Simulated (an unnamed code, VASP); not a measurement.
# One calculation of Sb, two programs

Contents of POSCAR:

```
Sb
1.0
    3.1600000000      0.0000000000      0.0000000000
    0.0000000000      3.1600000000      0.0000000000
    0.0000000000      0.0000000000      3.1600000000
Sb
1
Direct
    0.0000000000      0.0000000000      0.0000000000
```

INCAR.step1

```
SYSTEM = Sb
ALGO = All ; EDIFF = 1E-5
ENCUT = 450 ; GGA = PE
GGA_COMPAT = .False. ; ISEARCH = 1
ISIF = 2 ; ISMEAR = -1
KPAR = 4 ; LASPH = .True.
LCHARG = .False. ; LREAL = .False.
LWAVE = .True. ; NBANDS = 8
NELM = 300 ; PREC = Accurate
SIGMA = 0.05
```

The input INCAR.step2:

```
SYSTEM = Sb
AEXX = 0.25 ; ALGO = All
EDIFF = 1E-6 ; ENCUT = 450
GGA = PE ; GGA_COMPAT = .False.
ISEARCH = 1 ; ISIF = 2
ISMEAR = -1 ; ISTART = 1
KPAR = 4 ; LASPH = .True.
LCHARG = .False. ; LHFCALC = .True.
LREAL = .False. ; LWAVE = .False.
NBANDS = 8 ; NELM = 300
PREC = Accurate ; PRECFOCK = Normal
SIGMA = 0.05
```

KPOINTS

```
k-points
0
Gamma
  5 5 5
  0 0 0
```

File input.yaml:

```yaml
crystal:
  lattice:
    - [3.16, 0.0, 0.0]
    - [0.0, 3.16, 0.0]
    - [0.0, 0.0, 3.16]
  atoms:
    - { symbol: Sb, position: [0.0, 0.0, 0.0] }
hamiltonian:
  xc: pbe0
  pseudopotentials: { kind: paw }
kpoints:
  mp_grid: { grid: [5, 5, 5] }
scf:
  occupations: { method: fermi_dirac, width: 0.05 }
output:
  forces: true
  stress: true
  eigenvalues: true
  write_density: true
  write_potential: true
  elf: true
  volumetric_format: npy
```

Alike in both runs: task single point; functional PBE0; k mesh 5 × 5 × 5; occupations fermi-dirac, width 0.05 eV; no spin polarisation.

|  | VASP | unnamed code |
| --- | --- | --- |
| version | VASP 6.6.1 | unnamed code |
| potentials or method | VASP PAW PBE potentials, release 64 (Sb) | unnamed-code PAW |
| plane-wave cutoff (eV) | 450 | 420 |
| valence electrons in the cell | 5 | 15 |

The unnamed code gave:

- gap on the k mesh at the Fermi level (eV): none
- pressure (GPa): -4.5

Question: What did VASP give for the same quantities?

Answer: gap on the k mesh at the Fermi level (eV): none; pressure (GPa): -5.6.

A gap of «none» marks a metal or a gap that the smearing closes. The functional is the same, so the differences come from potentials, cutoffs and numerics. VASP's potentials hold 5 valence electrons a cell and the unnamed code's 15, so a difference there can come from the potentials and not from the codes.

The k mesh is coarse, so the values compare programs but aren't converged. Neither program's run includes spin-orbit coupling.

Run times:

|  | VASP | unnamed code |
| --- | --- | --- |
| wall time | not given | 10 s |
| run on | 4 cores (one MPI rank each) | 2 threads |
| processor | Intel Xeon 6975P-C (Granite Rapids) | Arm Neoverse V1 |
| launch command | `mpirun -np 4 vasp_std > vasp.out` | `dft run input.yaml --threads 2 --pin off --max-ram 5632MiB --backend cpu --events-out ev --progress --plain --runs-dir out` |

Each time is that of a single run on a host shared with other jobs, which can slow it. A run may also have computed things that aren't shown. The unnamed code was a development build.
